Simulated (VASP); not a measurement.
# Al24H2O37 in VASP: a series of runs, part 2 of 2

VASP 6.6.1. The steps go on from the part before.

## 3. Single point, PBE+D3(BJ)

INCAR reads:

```
PREC     = Accurate       # precision mode
ENCUT    = 520            # plane-wave cutoff, eV
EDIFF    = 1E-6           # SCF threshold, eV
ISMEAR   = 0              # smearing method
SIGMA    = 0.03           # smearing width, eV
LREAL    = Auto         
LASPH    = True           # aspherical terms in the spheres
NELM     = 120            # most SCF steps
ALGO     = Normal         # electronic algorithm
ISIF     = 2              # what is computed and relaxed
LWAVE    = False          # write WAVECAR
LCHARG   = False          # write CHGCAR
GGA      = PE             # functional
IVDW     = 12             # dispersion correction
NBANDS   = 185            # bands
GGA_COMPAT= False        
NELMDL   = -8
```

KPOINTS reads:

```
Automatic mesh
0
Gamma
  1 1 1
```

POSCAR reads:

```
Al24H2O37
1.0
    9.5180000000      0.0000000000      0.0000000000
   -4.7590000000      8.2428300000      0.0000000000
    0.0000000000      0.0000000000     21.5063460000
Al O H
24 37 2
Direct
    0.0000000000      0.0000000000      0.2169200000
    0.3363361493      0.1642063425      0.3002864356
   -0.0057882562     -0.0028843304      0.3509777233
    0.3333330000      0.1666670000      0.1162450000
    0.1666670000      0.3333330000      0.1941760000
    0.1655122439      0.3373975103      0.3161258918
    0.0000000000      0.5000000000      0.2169200000
    0.3341994556      0.6653343523      0.3056976534
   -0.0026331811      0.5008122477      0.3639522177
    0.3333330000      0.6666670000      0.1162450000
    0.1666670000      0.8333330000      0.1941760000
    0.1657208433      0.8331679282      0.3180862825
    0.5000000000      0.0000000000      0.2169200000
    0.8319469553      0.1681107390      0.3059532596
    0.5005243582      0.0006602281      0.3640212838
    0.8333330000      0.1666670000      0.1162450000
    0.6666670000      0.3333330000      0.1941760000
    0.6634718975      0.3357323936      0.3174135239
    0.5000000000      0.5000000000      0.2169200000
    0.8262780046      0.6632763070      0.3053288880
    0.5153105959      0.5173913991      0.3921716999
    0.8333330000      0.6666670000      0.1162450000
    0.6666670000      0.8333330000      0.1941760000
    0.6615446265      0.8281258553      0.3173834940
    0.1531200000      0.0000000000      0.1552100000
    0.0000000000      0.1531200000      0.1552100000
    0.3468800000      0.3468800000      0.1552100000
    0.4912084132      0.1741050813      0.3578850635
    0.3311366417      0.3282138620      0.3627191188
    0.1810751696      0.0119410951      0.3573477345
    0.0097982689      0.3340520541      0.2579127301
    0.1660175805      0.1764188633      0.2592778985
    0.3202221256      0.4845004161      0.2581953765
    0.1531200000      0.5000000000      0.1552100000
    0.0000000000      0.6531200000      0.1552100000
    0.3468800000      0.8468800000      0.1552100000
    0.4920846750      0.6688610556      0.3568591849
    0.3246729337      0.8209688604      0.3589558308
    0.1775832064      0.5052138039      0.3589104301
    0.0097874715      0.8376444826      0.2601407479
    0.1643375651      0.6769573509      0.2584275752
    0.3217090477      0.9867035338      0.2570551453
    0.6531200000      0.0000000000      0.1552100000
    0.5000000000      0.1531200000      0.1552100000
    0.8468800000      0.3468800000      0.1552100000
    0.9986984909      0.1780100775      0.3587451636
    0.8218317648      0.3202945563      0.3591708830
    0.6797824519      0.0041468501      0.3588361597
    0.5092935125      0.3319392963      0.2566592275
    0.6642692503      0.1761430029      0.2584206236
    0.8225735128      0.4887231985      0.2579832868
    0.6531200000      0.5000000000      0.1552100000
    0.5000000000      0.6531200000      0.1552100000
    0.8468800000      0.8468800000      0.1552100000
    0.9931478095      0.6763946045      0.3592746495
    0.8200068351      0.8164948417      0.3592438438
    0.6729739529      0.5048357330      0.3565655224
    0.5114729757      0.8353292877      0.2579794465
    0.6667592029      0.6801627776      0.2556993409
    0.8288116229      0.9915257158      0.2605456430
    0.4880061471      0.4859013493      0.4715973806
    0.5819806381      0.5188735371      0.4974962619
    0.2884475568      0.2538123511      0.3979928798
```

Potentials or basis: VASP PAW PBE potentials, release 64 (Al, O, H).

The run is started by

```
$ cat potpaw_PBE.64/Al/POTCAR potpaw_PBE.64/O/POTCAR potpaw_PBE.64/H/POTCAR > POTCAR
$ mpirun -np 1 vasp_gam > vasp.out
```

Run time: 22 min. Hardware: 1 thread of Oxide Virtual Turin-like, shared host; peak memory 1.4 GiB.

Results (log left out):

| Quantity | Value |
| --- | --- |
| Free energy | -449.0713 eV |
| Largest force | 6.577 eV/Å |
| Dispersion energy per atom | -0.157 eV |

Forces on the atoms (eV/Å):
```
Al  -0.061  0.011 -2.845
Al   0.009  0.014  0.006
Al  -0.006 -0.006  0.035
Al   0.054  0.036  6.535
Al  -0.079  0.189 -0.710
Al   0.029  0.014  0.019
Al  -0.082  0.060 -2.194
Al   0.005 -0.007  0.016
Al   0.004 -0.008  0.040
Al   0.014 -0.002  6.577
Al   0.139 -0.104 -0.563
Al   0.004  0.001  0.016
Al   0.126 -0.054 -2.336
Al  -0.002  0.002  0.012
Al  -0.006  0.005  0.038
Al  -0.015  0.037  6.575
Al   0.003 -0.001 -0.500
Al  -0.008  0.001  0.018
Al  -0.048  0.159 -1.723
Al  -0.004 -0.005  0.016
Al  -0.031  0.000 -0.007
Al  -0.063 -0.030  6.560
Al   0.026 -0.249 -0.515
Al   0.004  0.001  0.017
O    1.816  0.475 -1.117
O   -1.306  1.364 -1.121
O   -0.562 -1.982 -1.281
O   -0.012  0.021 -0.012
O   -0.016  0.045 -0.071
O    0.013  0.012 -0.015
O   -0.002 -0.003  0.001
O    0.000 -0.004  0.010
O   -0.001  0.001 -0.002
O    1.864  0.495 -1.255
O   -1.388  1.480 -1.162
O   -0.517 -1.911 -1.300
O   -0.003 -0.016 -0.012
O   -0.015 -0.027 -0.019
O    0.025  0.003 -0.014
O    0.001 -0.001  0.003
O   -0.001  0.004  0.002
O   -0.002 -0.005 -0.001
O    1.990  0.498 -1.156
O   -1.394  1.334 -1.328
O   -0.504 -1.922 -1.281
O   -0.013  0.017 -0.012
O   -0.017 -0.027 -0.018
O    0.035  0.001 -0.021
O    0.007  0.001 -0.006
O    0.000  0.005  0.005
O    0.006 -0.001 -0.003
O    1.935  0.505 -1.349
O   -1.492  1.363 -1.363
O   -0.457 -1.750 -1.236
O   -0.015  0.026 -0.019
O   -0.008 -0.013 -0.014
O   -0.003  0.004 -0.009
O    0.001  0.001  0.001
O    0.001  0.002 -0.005
O   -0.004  0.001 -0.003
O   -0.077 -0.014 -0.080
H    0.095  0.013  0.096
H    0.009 -0.060  0.080
```

Levels at points of the mesh, in eV from the Fermi level:
| k point | band 146 | band 147 | band 148 | band 149 | band 150 | band 151 |
| --- | --- | --- | --- | --- | --- | --- |
| (0.00, 0.00, 0.00) | -0.49 | -0.21 | -0.21 | 0.26 | 0.67 | 0.69 |

Caveat: the k points lie up to 0.76 Å⁻¹ apart; there is no dipole correction, which matters where the two faces differ.

## 4. Single point, PBE+D3(BJ)

INCAR reads:

```
PREC = Accurate ; ENCUT = 520
EDIFF = 1E-6 ; ISMEAR = 0
SIGMA = 0.03 ; LREAL = Auto
LASPH = True ; NELM = 120
ALGO = Normal ; ISIF = 2
LWAVE = False ; LCHARG = False
GGA = PE ; IVDW = 12
NBANDS = 185 ; GGA_COMPAT = False
NELMDL = -8
```

KPOINTS is that of step 3.

POSCAR reads:

```
Al24H2O37
1.0
    9.5180000000      0.0000000000      0.0000000000
   -4.7590000000      8.2428300000      0.0000000000
    0.0000000000      0.0000000000     21.5063460000
Al O H
24 37 2
Direct
    0.0000000000      0.0000000000      0.2169200198
    0.3350294116      0.1686448708      0.3046078585
   -0.0002306980     -0.0002443336      0.3590500683
    0.3333329900      0.1666670306      0.1162449911
    0.1666670100      0.3333329694      0.1941759888
    0.1691957856      0.3343491252      0.3168068625
    0.0000000000      0.5000000000      0.2169200198
    0.3347541205      0.6652834039      0.3045183966
    0.0000317699      0.4993669650      0.3581000696
    0.3333329900      0.6666670306      0.1162449911
    0.1666670100      0.8333329694      0.1941759888
    0.1666564267      0.8331687054      0.3176956699
    0.5000000000      0.0000000000      0.2169200198
    0.8331215273      0.1666643616      0.3057856969
    0.5005904516      0.0002061185      0.3591246509
    0.8333329900      0.1666670306      0.1162449911
    0.6666670100      0.3333329694      0.1941759888
    0.6650839851      0.3344579471      0.3174078479
    0.5000000000      0.5000000000      0.2169200198
    0.8306870639      0.6656617933      0.3052827756
    0.5000350365      0.4999717330      0.3766739361
    0.8333329900      0.6666670306      0.1162449911
    0.6666670100      0.8333329694      0.1941759888
    0.6663041682      0.8314461174      0.3167670603
    0.1531199832      0.0000000000      0.1552100017
    0.0000000005      0.1531199843      0.1552100017
    0.3468800163      0.3468800157      0.1552100017
    0.4946970537      0.1754504218      0.3589934803
    0.3277531516      0.3214191000      0.3571456072
    0.1809827894      0.0057665874      0.3586787825
    0.0106603934      0.3361577274      0.2592681249
    0.1645901724      0.1758687247      0.2581393418
    0.3209058836      0.4878231141      0.2568563251
    0.1531199832      0.5000000000      0.1552100017
    0.0000000005      0.6531199843      0.1552100017
    0.3468800163      0.8468800157      0.1552100017
    0.4952604504      0.6730325628      0.3571115707
    0.3252289326      0.8186837530      0.3588994151
    0.1818065400      0.5045204135      0.3603272727
    0.0114231956      0.8353834787      0.2585112785
    0.1644796521      0.6748721010      0.2589260863
    0.3240690587      0.9881793025      0.2585262043
    0.6531199832      0.0000000000      0.1552100017
    0.5000000005      0.1531199843      0.1552100017
    0.8468800163      0.3468800157      0.1552100017
    0.9970226806      0.1767856428      0.3591585479
    0.8234257206      0.3194452633      0.3588678895
    0.6804868586      0.0035162681      0.3588851402
    0.5124150541      0.3334857082      0.2568157324
    0.6646286587      0.1749854116      0.2587224255
    0.8242924835      0.4890365324      0.2586603043
    0.6531199832      0.5000000000      0.1552100017
    0.5000000005      0.6531199843      0.1552100017
    0.8468800163      0.8468800157      0.1552100017
    0.9943391902      0.6747977333      0.3586742257
    0.8240487078      0.8190564406      0.3589722308
    0.6773319455      0.5049906404      0.3587107266
    0.5112575987      0.8354389209      0.2581358079
    0.6667803817      0.6788038817      0.2567901121
    0.8252950701      0.9900209030      0.2587531606
    0.4240100178      0.5009729668      0.4619567638
    0.3912028674      0.5817497146      0.4523003117
    0.3224099202      0.3967465058      0.4608120784
```

The run is started by

```
$ cat potpaw_PBE.64/Al/POTCAR potpaw_PBE.64/O/POTCAR potpaw_PBE.64/H/POTCAR > POTCAR
$ mpirun -np 1 vasp_gam > vasp.out
```

It took 23 min on 1 thread of Oxide Virtual Turin-like, shared host; peak memory 1.4 GiB.

The run converged. Its results:

* Free energy: -448.6116 eV
* Largest force: 6.585 eV/Å
* Dispersion energy per atom: -0.157 eV

Forces in eV/Å, atoms in the order of the input:
```
Al   0.009 -0.056 -2.429
Al  -0.001  0.005  0.009
Al   0.001 -0.002  0.042
Al   0.022  0.032  6.576
Al   0.058  0.099 -0.577
Al   0.004  0.003  0.014
Al  -0.030  0.005 -2.445
Al   0.002  0.000  0.011
Al   0.003  0.006  0.045
Al   0.024 -0.031  6.578
Al  -0.032  0.021 -0.513
Al   0.001 -0.001  0.013
Al   0.004  0.051 -2.434
Al   0.000 -0.002  0.014
Al  -0.004 -0.004  0.043
Al  -0.005 -0.011  6.585
Al  -0.115 -0.043 -0.476
Al  -0.004  0.007  0.012
Al   0.020  0.000 -1.871
Al  -0.006 -0.005  0.014
Al   0.011  0.003  0.071
Al  -0.045  0.006  6.579
Al   0.082 -0.085 -0.558
Al  -0.001 -0.003  0.019
O    1.909  0.478 -1.221
O   -1.401  1.430 -1.209
O   -0.520 -1.950 -1.329
O   -0.014  0.017 -0.015
O   -0.007 -0.017 -0.016
O    0.028  0.004 -0.015
O    0.002  0.001  0.001
O   -0.002  0.002  0.001
O   -0.005 -0.002  0.000
O    1.819  0.495 -1.274
O   -1.341  1.403 -1.180
O   -0.552 -1.906 -1.207
O   -0.017  0.016 -0.021
O   -0.007 -0.021 -0.015
O    0.025 -0.001 -0.011
O    0.005 -0.002  0.001
O    0.001  0.003  0.002
O   -0.005 -0.002  0.000
O    1.923  0.508 -1.235
O   -1.358  1.327 -1.301
O   -0.516 -1.892 -1.188
O   -0.016  0.028 -0.020
O   -0.014 -0.029 -0.020
O    0.031 -0.002 -0.020
O    0.002 -0.002  0.001
O    0.001  0.006  0.002
O   -0.001 -0.002  0.000
O    1.967  0.533 -1.339
O   -1.444  1.419 -1.336
O   -0.476 -1.835 -1.298
O   -0.012  0.022 -0.016
O   -0.017 -0.023 -0.017
O    0.022 -0.002 -0.020
O    0.005 -0.001  0.001
O    0.002  0.005  0.002
O   -0.003  0.000  0.005
O    0.065  0.016 -0.034
H   -0.050  0.088 -0.001
H   -0.026 -0.107  0.020
```

Levels at points of the mesh, in eV from the Fermi level:
```
           k point  band 146  band 147  band 148  band 149  band 150  band 151
(0.00, 0.00, 0.00)     -0.51     -0.17     -0.17      0.28      0.70      0.72
```

Caveat: the k points lie up to 0.76 Å⁻¹ apart; there is no dipole correction, which matters where the two faces differ.
